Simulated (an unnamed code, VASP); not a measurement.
One calculation of Sr, two programs

INCAR

```
  PREC = Accurate
  ENCUT = 600
  EDIFF = 1E-6
  ISMEAR = -1
  SIGMA = 0.05
  LREAL = False
  LASPH = True
  NELM = 60
  ALGO = Normal
  ISIF = 3
  LWAVE = False
  LCHARG = False
  GGA = PE
  IBRION = 2
  NSW = 60
  EDIFFG = -0.005
```

The input KPOINTS:

```
regular mesh
0
Gamma
  11 11 6
```

The input POSCAR:

```
Sr
1.0
    4.2810890167      0.0000000000      0.0000000000
   -2.1405445084      3.7075318444      0.0000000000
    0.0000000000      0.0000000000      6.9353642071
Sr
2
Direct
    0.3333333333      0.6666666667      0.2500000000
    0.6666666667      0.3333333333      0.7500000000
```

Input for the unnamed code:

```yaml
crystal:
  lattice:
    - [4.2810890167, 0.0, 0.0]
    - [-2.1405445084, 3.7075318444, 0.0]
    - [0.0, 0.0, 6.9353642071]
  atoms:
    - { symbol: Sr, position: [0.3333333333, 0.6666666667, 0.25] }
    - { symbol: Sr, position: [0.6666666667, 0.3333333333, 0.75] }
kpoints:
  mp_grid: { grid: [11, 11, 6] }
scf:
  occupations: { method: fermi_dirac, width: 0.05 }
hamiltonian:
  xc: pbe
  pseudopotentials: { kind: paw }
output:
  forces: true
  stress: true
relax:
  f_tol: 0.005
  max_steps: 40
  cell: {}
```

Alike in both runs: task relaxation of cell and atoms; functional PBE; k mesh 11 × 11 × 6; occupations fermi-dirac, width 0.05 eV; no spin polarisation.

|  | VASP | unnamed code |
| --- | --- | --- |
| version | VASP 6.6.1 | unnamed code |
| potentials or method | VASP PAW PBE potentials, release 64 (Sr_sv) | PAW with the unnamed code's default frozen-core files, scalar-relativistic |
| plane-wave cutoff (eV) | 600 | 420 |
| valence electrons in the cell | 20 | 20 |

|  | VASP | unnamed code | unnamed code less VASP |
| --- | --- | --- | --- |
| relaxed volume (Å³/atom) | 55.33 | 55.32 | -0.006 |
| relaxed length of the cell vector where the two differ most in proportion (Å) | 7.020 | 7.024 | +0.0037 |

Cost of the runs:

- unnamed code: 28 s of wall time on 1 thread of an Arm Neoverse N1, started by `dft run input.yaml --threads 1 --pin off --max-ram 3072MiB --backend cpu --events-out ev --progress --plain --runs-dir out`.

Each run was timed once on a shared host, so it is rough. The unnamed code's time covers its whole relaxation, of 4 steps. The unnamed code was a development build. These times show the scale of the cost.
